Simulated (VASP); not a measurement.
ZrSe2, 3 atoms in the cell. The cell holds a slab with vacuum, 3 atoms: a = 3.567 Å, b = 3.567 Å, c = 32.000 Å, α = 90.00°, β = 90.00°, γ = 120.00°. 

| Property | Result |
| --- | --- |
| Program | VASP 6.6.1 |
| Task | single point |
| Functional | PBE |
| Dispersion | D3(BJ) |
| Potentials or basis | VASP PAW PBE potentials, release 64 (Zr_sv, Se) |
| Cutoff | 400 eV |
| k mesh | 12 × 12 × 1 |
| Occupations | gaussian, width 0.02 eV |
| Spin | no spin polarisation |
| Dipole correction | yes |
| Further INCAR settings | ALGO = Normal; EDIFF = 1e-06; NBANDS = 19; NELMDL = -8 |

Potentials or basis: VASP PAW PBE potentials, release 64 (Zr_sv, Se).

The run is started by

```sh
$ cat potpaw_PBE.64/Zr_sv/POTCAR potpaw_PBE.64/Se/POTCAR > POTCAR
$ mpirun -np 1 vasp_std > vasp.out
```

Hardware: 1 thread of Intel Xeon 8481C, on a shared host.

Problem. Estimate the wall time of this run.

Solution. Wall time 2.7 min on 1 thread of Intel Xeon 8481C (shared host), peak memory 0.38 GiB. Counts: scf iterations 25, k points 19.
